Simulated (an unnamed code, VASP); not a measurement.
**Two plane-wave programs on Cd3SeS2**

Contents of INCAR:

```
ALGO     = Normal         # electronic algorithm
EDIFF    = 1E-6           # SCF threshold, eV
ENCUT    = 520            # plane-wave cutoff, eV
GGA      = PE             # functional
ISIF     = 2              # what is computed and relaxed
ISMEAR   = 0              # smearing method
LASPH    = T              # aspherical terms in the spheres
LCHARG   = F              # write CHGCAR
LREAL    = F              # projectors in reciprocal space
LWAVE    = F              # write WAVECAR
NBANDS   = 36             # bands
NELM     = 80             # most SCF steps
PREC     = Accurate       # precision mode
SIGMA    = 0.1            # smearing width, eV
```

The input KPOINTS:

```
k-points
0
Gamma
  6 6 6
```

POSCAR

```
Cd3SeS2
1.0
   -2.0558995700      2.0558995700      8.7224431600
    2.0558995700     -2.0558995700      8.7224431600
    2.0558995700      2.0558995700     -8.7224431600
Cd Se S
3 1 2
Direct
    0.8333333300      0.8333333300      0.0000000000
    0.5000000000      0.5000000000      0.0000000000
    0.1666666700      0.1666666700      0.0000000000
    0.2500000000      0.7500000000      0.5000000000
    0.5833333300      0.0833333300      0.5000000000
    0.9166666700      0.4166666700      0.5000000000
```

Input for the unnamed code:

```yaml
crystal:
  lattice:
    - [-2.05589957, 2.05589957, 8.72244316]
    - [2.05589957, -2.05589957, 8.72244316]
    - [2.05589957, 2.05589957, -8.72244316]
  atoms:
    - { symbol: Cd, position: [0.83333333, 0.83333333, 0.0] }
    - { symbol: Cd, position: [0.5, 0.5, 0.0] }
    - { symbol: Cd, position: [0.16666667, 0.16666667, 0.0] }
    - { symbol: Se, position: [0.25, 0.75, 0.5] }
    - { symbol: S, position: [0.58333333, 0.08333333, 0.5] }
    - { symbol: S, position: [0.91666667, 0.41666667, 0.5] }
basis:
  ecutwfc: 420
kpoints:
  mp_grid: { grid: [6, 6, 6] }
hamiltonian:
  xc: pbe
scf:
  occupations: { method: gaussian, width: 0.1 }
  lower_state_search: "off"
output:
  forces: true
  stress: true
  eigenvalues: true
```

Alike in both runs: task single point; functional PBE; k mesh 6 × 6 × 6; occupations gaussian, width 0.1 eV; no spin polarisation.

|  | VASP | unnamed code |
| --- | --- | --- |
| version | VASP 6.6.1 | unnamed code |
| potentials or method | VASP PAW PBE potentials, release 64 (Cd, Se, S) | scalar-relativistic, plane waves, PAW |
| plane-wave cutoff (eV) | 520 | 420 |
| valence electrons in the cell | 54 | 88 |

```tsv
	VASP	unnamed code	unnamed code less VASP
gap on the k mesh at the Fermi level (eV)	1.07	1.06	-0.006
least direct gap on the mesh (eV)	1.07	1.06	-0.006
pressure (GPa)	7.2	6.7	-0.45
rms of the force components (eV/Å)	0.272	0.266	-0.0059
```

Atom by atom the forces differ by 0.006 eV/Å (rms over components). VASP's potentials hold 54 valence electrons a cell and the unnamed code's 88, so a difference there can come from the potentials and not from the codes.

Cost of the runs:

|  | unnamed code | VASP |
| --- | --- | --- |
| wall time | 8.8 s | not given |
| run on | 1 thread | 1 core |
| processor | Intel Xeon Gold 6455B (Sapphire Rapids) | Intel Xeon 6975P-C (Granite Rapids) |
| launch command | `dft run input.yaml --threads 1 --pin off --max-ram 2560MiB --backend cpu --events-out ev --progress --plain --runs-dir out` | `mpirun -np 1 vasp_std > vasp.out` |

Each run was timed once on a host shared with other jobs, which can slow it. A time includes anything else that the run computed. The unnamed code was a development build.
